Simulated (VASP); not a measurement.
Input of a VASP 6.6.1 run:

Contents of INCAR:

```
SYSTEM = Al31SbN32
ALGO     = Normal         ! electronic algorithm
EDIFF    = 1E-6           ! SCF threshold, eV
ENCUT    = 520            ! plane-wave cutoff, eV
GGA      = PS             ! functional
GGA_COMPAT= .FALSE.      
ISIF     = 2              ! what is computed and relaxed
ISMEAR   = -1             ! smearing method
KPAR     = 2            
LASPH    = .TRUE.         ! aspherical terms in the spheres
LCHARG   = .FALSE.        ! write CHGCAR
LREAL    = Auto         
LWAVE    = .FALSE.        ! write WAVECAR
NBANDS   = 167            ! bands
NCORE    = 2            
NELECT   = 256.0        
NELM     = 120            ! most SCF steps
PREC     = Accurate       ! precision mode
SIGMA    = 0.05           ! smearing width, eV
```

KPOINTS

```
Automatic mesh
0
Gamma
  2 2 2
  0.5 0.5 0.5
```

The input POSCAR:

```
Al31SbN32
1.0
    8.7554440000      0.0000000000      0.0000000000
    0.0000000000      8.7554440000      0.0000000000
    0.0000000000      0.0000000000      8.7554440000
Al Sb N
31 1 32
Direct
    0.9997450000      0.0002230000      0.9996780000
    0.9998540000      0.0003150000      0.4995030000
    0.9998620000      0.5000540000      0.9997510000
    0.9997460000      0.5002190000      0.4996700000
    0.4996070000      0.0003310000      0.9997050000
    0.4997510000      0.0002050000      0.4996600000
    0.4997430000      0.5001920000      0.9996580000
    0.2486340000      0.2491300000      0.9995420000
    0.2436690000      0.2441010000      0.4961400000
    0.2487730000      0.7512180000      0.9996540000
    0.2437520000      0.7561980000      0.5028290000
    0.7507900000      0.2492140000      0.9996390000
    0.7557380000      0.2442370000      0.5027680000
    0.7508490000      0.7513170000      0.9998420000
    0.7561020000      0.7565560000      0.4965970000
    0.2486610000      0.0001390000      0.2485200000
    0.2487350000      0.0002350000      0.7506930000
    0.2436350000      0.4967110000      0.2435900000
    0.2437520000      0.5033230000      0.7555980000
    0.7507390000      0.0001680000      0.2487100000
    0.7508420000      0.0004250000      0.7507210000
    0.7557760000      0.5033920000      0.2435720000
    0.7561200000      0.4970890000      0.7560260000
    0.9996540000      0.2490910000      0.2485510000
    0.9996900000      0.2492230000      0.7506620000
    0.9997420000      0.7512680000      0.2486540000
    0.0000030000      0.7513400000      0.7507740000
    0.4962770000      0.2441170000      0.2435350000
    0.5029360000      0.2441840000      0.7556180000
    0.5028740000      0.7562170000      0.2436410000
    0.4965700000      0.7565450000      0.7560550000
    0.5002620000      0.5006750000      0.5001330000
    0.1248910000      0.1253190000      0.1247270000
    0.1242220000      0.1246820000      0.6255600000
    0.1242420000      0.6260990000      0.1241480000
    0.1250610000      0.6252430000      0.6247250000
    0.6256860000      0.1246510000      0.1240920000
    0.6248570000      0.1254900000      0.6246980000
    0.6248090000      0.6252800000      0.1249630000
    0.6315740000      0.6320520000      0.6314670000
    0.3749150000      0.3753500000      0.1248110000
    0.3688460000      0.3692410000      0.6303870000
    0.3742620000      0.8761130000      0.1240220000
    0.3750410000      0.8751920000      0.6247440000
    0.8756520000      0.3746770000      0.1240590000
    0.8747160000      0.3755110000      0.6247300000
    0.8750180000      0.8754740000      0.1248670000
    0.8759820000      0.8763940000      0.6257110000
    0.3749560000      0.1253190000      0.3748090000
    0.3742570000      0.1246370000      0.8754870000
    0.3688350000      0.6309280000      0.3686790000
    0.3750040000      0.6252640000      0.8746540000
    0.8756400000      0.1245930000      0.3740990000
    0.8749910000      0.1254090000      0.8748880000
    0.8747610000      0.6252930000      0.3749290000
    0.8759380000      0.6262670000      0.8758230000
    0.1248580000      0.3753270000      0.3748310000
    0.1241350000      0.3746740000      0.8755250000
    0.1242130000      0.8761010000      0.3740990000
    0.1250160000      0.8754710000      0.8748950000
    0.6305310000      0.3692590000      0.3686690000
    0.6248440000      0.3755390000      0.8746480000
    0.6248530000      0.8751850000      0.3749540000
    0.6258100000      0.8763570000      0.8757890000
```

Potentials or basis: VASP PAW PBE potentials, release 64 (Al, Sb, N).

The run is started by

```console
$ cat potpaw_PBE.64/Al/POTCAR potpaw_PBE.64/Sb/POTCAR potpaw_PBE.64/N/POTCAR > POTCAR
$ mpirun -np 4 vasp_std > vasp.out
```

Problem. What does it give for the largest force?

Solution. 0.190 eV/Å.

Forces on the atoms (eV/Å):
```
Al   0.024  0.015  0.016
Al   0.027  0.019  0.050
Al   0.024  0.054  0.025
Al   0.023  0.015  0.018
Al   0.056  0.018  0.024
Al   0.023  0.016  0.022
Al   0.021  0.020  0.026
Al   0.025  0.019  0.031
Al   0.020  0.018  0.030
Al   0.011  0.017  0.013
Al   0.029  0.008  0.019
Al   0.015  0.013  0.012
Al   0.011  0.024  0.024
Al   0.024  0.024  0.025
Al   0.022  0.018  0.018
Al   0.024  0.028  0.021
Al   0.019  0.009  0.010
Al   0.021  0.028  0.017
Al   0.029  0.025  0.013
Al   0.020  0.014  0.004
Al   0.026  0.017  0.027
Al   0.004  0.025  0.039
Al   0.014  0.034  0.013
Al   0.034  0.020  0.016
Al   0.017  0.011  0.016
Al   0.017  0.012  0.014
Al   0.020  0.019  0.022
Al   0.030  0.017  0.020
Al   0.027  0.035  0.008
Al   0.030  0.007  0.030
Al   0.032  0.018  0.010
Sb   0.011  0.016  0.000
N   -0.026 -0.019 -0.018
N   -0.027 -0.023 -0.030
N   -0.029 -0.027 -0.028
N   -0.020 -0.013 -0.019
N   -0.033 -0.023 -0.022
N   -0.020 -0.016 -0.019
N   -0.018 -0.015 -0.026
N    0.025  0.023  0.034
N   -0.026 -0.020 -0.026
N   -0.097 -0.094  0.134
N   -0.036 -0.014 -0.024
N   -0.028 -0.019 -0.018
N   -0.013 -0.033 -0.028
N   -0.021 -0.026 -0.020
N   -0.023 -0.020 -0.017
N   -0.028 -0.025 -0.036
N   -0.027 -0.018 -0.024
N   -0.036 -0.024 -0.008
N   -0.098  0.137 -0.088
N   -0.024 -0.022 -0.022
N   -0.015 -0.023 -0.027
N   -0.019 -0.016 -0.018
N   -0.024 -0.017 -0.023
N   -0.021 -0.035 -0.022
N   -0.020 -0.018 -0.023
N   -0.023 -0.031 -0.016
N   -0.030 -0.013 -0.027
N   -0.023 -0.018 -0.012
N    0.133 -0.091 -0.093
N   -0.021 -0.034 -0.023
N   -0.024 -0.023 -0.023
N   -0.038 -0.020 -0.021
```

Caveat: the cell carries a net charge on a neutralising background, which shifts energy and pressure; the PAW data sets were made with another functional, which shifts forces and pressure a little.

A run of the PBEsol single point behind this (64 atoms in its input) took 5.2 min of wall time on 4 MPI ranks of Intel Xeon Platinum 8259CL (Skylake/Cascade Lake). The host was shared with other jobs, which can slow a run.
